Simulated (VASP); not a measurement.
The system is YAlC4N4.

```xyz
10
Lattice="6.0489 0.0000 0.0000 0.0000 6.0489 0.0000 0.0000 0.0000 6.0489" Properties=species:S:1:pos:R:3 pbc="T T T"
Y     0.0000    0.0000    0.0000
Al    3.0244    3.0244    3.0244
C     1.2159    1.2159    1.2159
C     1.2159    4.8330    4.8330
C     4.8330    1.2159    4.8330
C     4.8330    4.8330    1.2159
N     1.8914    1.8914    1.8914
N     1.8914    4.1575    4.1575
N     4.1575    1.8914    4.1575
N     4.1575    4.1575    1.8914
```

- Program: VASP 6.6.1
- Task: relaxation of cell and atoms
- Functional: PBE
- Potentials or basis: VASP PAW PBE potentials, release 64 (Y_sv, Al, C, N)
- Cutoff: 600 eV
- k mesh: 4 × 4 × 4
- Occupations: gaussian, width 0.1 eV
- Spin: no spin polarisation

At the start: pressure 7.2 GPa; volume 22.13 Å³/atom.

Question: Where does the relaxation end?

Answer: Over 16 steps the energy falls by 255.3 meV/atom and the volume is 24.44 Å³/atom (+10.4 %); space group P-43m (No. 215, to 0.1 Å) before and after.

Step by step:
```
step  energy change (eV)  largest force (eV/Å)  pressure (GPa)  volume (Å³)
   1              0.0000                4.3093            7.21       221.32
   2              1.8603               10.7541           -9.93       254.76
   3             -0.8541                6.5146           -1.33       231.94
   4             -2.0530                3.5028           -2.28       241.94
   5             -2.4777                0.7510           -2.12       252.14
   6             -2.4863                0.3704           -2.02       253.63
   7             -2.4866                0.2574           -1.98       254.08
   8             -2.5170                0.5029           -1.18       251.20
   9             -2.5341                0.9435            0.03       247.19
  10             -2.5483                0.4699           -0.01       245.82
  11             -2.5529                0.0620           -0.03       244.50
  12             -2.5529                0.0476           -0.03       244.55
  13             -2.5529                0.0402           -0.02       244.53
  14             -2.5530                0.0406            0.02       244.47
  15             -2.5531                0.0556            0.09       244.35
  16             -2.5532                0.0285            0.07       244.35
```

Final structure:
```yaml
crystal:
  lattice:
    - [6.25183, 0.00000, 0.00000]
    - [0.00000, 6.25183, 0.00000]
    - [0.00000, 0.00000, 6.25183]
  atoms:
    - { symbol: Y, position: [0.00000, 0.00000, 0.00000] }
    - { symbol: Al, position: [0.50000, 0.50000, 0.50000] }
    - { symbol: C, position: [0.22069, 0.22069, 0.22069] }
    - { symbol: C, position: [0.22069, 0.77931, 0.77931] }
    - { symbol: C, position: [0.77931, 0.22069, 0.77931] }
    - { symbol: C, position: [0.77931, 0.77931, 0.22069] }
    - { symbol: N, position: [0.33046, 0.33046, 0.33046] }
    - { symbol: N, position: [0.33046, 0.66954, 0.66954] }
    - { symbol: N, position: [0.66954, 0.33046, 0.66954] }
    - { symbol: N, position: [0.66954, 0.66954, 0.33046] }
```

The PBE cell relaxation behind this (10 atoms in its input) needed 24 min (wall time) on one MPI rank of virtual AMD Turin. The command was `mpirun -np 1 vasp_std > vasp.out`. The host was shared with other jobs, which can slow a run.
